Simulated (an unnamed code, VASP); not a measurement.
One calculation of Ga5B, two programs

INCAR

```
  PREC = Accurate
  ENCUT = 520
  EDIFF = 1E-7
  ISMEAR = 0
  SIGMA = 0.1
  LREAL = F
  LASPH = T
  NELM = 100
  ALGO = Normal
  ISIF = 2
  LWAVE = F
  LCHARG = F
  GGA = PE
  NBANDS = 43
```

KPOINTS

```
regular mesh
0
Gamma
  6 6 4
```

POSCAR

```
Ga5B
1.0
    5.3548927100      0.0000000000      0.0000000000
   -2.6774463600      4.6374731300      0.0000000000
    0.0000000000      0.0000000000      4.3247865200
Ga B
5 1
Direct
    0.6666666700      0.3333333300      0.0000000000
    0.5000000000      0.0000000000      0.5000000000
    0.5000000000      0.5000000000      0.5000000000
    0.0000000000      0.5000000000      0.5000000000
    0.3333333300      0.6666666700      0.0000000000
    0.0000000000      0.0000000000      0.0000000000
```

Input for the unnamed code:

```yaml
crystal:
  lattice:
    - [5.35489271, 0.0, 0.0]
    - [-2.67744636, 4.63747313, 0.0]
    - [0.0, 0.0, 4.32478652]
  atoms:
    - { symbol: Ga, position: [0.66666667, 0.33333333, 0.0] }
    - { symbol: Ga, position: [0.5, 0.0, 0.5] }
    - { symbol: Ga, position: [0.5, 0.5, 0.5] }
    - { symbol: Ga, position: [0.0, 0.5, 0.5] }
    - { symbol: Ga, position: [0.33333333, 0.66666667, 0.0] }
    - { symbol: B, position: [0.0, 0.0, 0.0] }
basis:
  ecutwfc: 420
kpoints:
  mp_grid: { grid: [6, 6, 4] }
hamiltonian:
  xc: pbe
scf:
  occupations: { method: gaussian, width: 0.1 }
  lower_state_search: "off"
output:
  forces: true
  stress: true
  eigenvalues: true
```

Change from the starting cell: species swapped into the SrPd5 type (P6/mmm, No. 191).

Alike in both runs: task single point; functional PBE; k mesh 6 × 6 × 4; occupations gaussian, width 0.1 eV; no spin polarisation.

```csv
,VASP,unnamed code
version,VASP 6.6.1,unnamed code
potentials or method,"VASP PAW PBE potentials, release 64 (Ga_d, B)","scalar-relativistic, plane waves, PAW"
plane-wave cutoff (eV),520,420
valence electrons in the cell,68,68
```

VASP gave:

* gap on the k mesh at the Fermi level (eV): none
* pressure (GPa): 5.7
* traceless stress, the component that is largest in VASP (GPa): 5.21

Q: Which values does the unnamed code return?

A: gap on the k mesh at the Fermi level (eV): none; pressure (GPa): 5.5; traceless stress, the component that is largest in VASP (GPa): 5.17.

A gap of «none» marks a metal or a gap that the smearing closes.

The k mesh is coarse, so the values compare programs but aren't converged.

How long it took:

|  | unnamed code | VASP |
| --- | --- | --- |
| wall time | 3.9 s | not given |
| run on | 1 thread | 1 core |
| processor | Intel Xeon Platinum 8488C (Sapphire Rapids) | Intel Xeon 6975P-C (Granite Rapids) |
| launch command | `dft run input.yaml --threads 1 --pin off --max-ram 2560MiB --backend cpu --events-out ev --progress --plain --runs-dir out` | `mpirun -np 1 vasp_std > vasp.out` |

Each time is that of a single run on a host shared with other jobs, which can slow it. A run may also have computed things that aren't shown. The unnamed code was a development build.
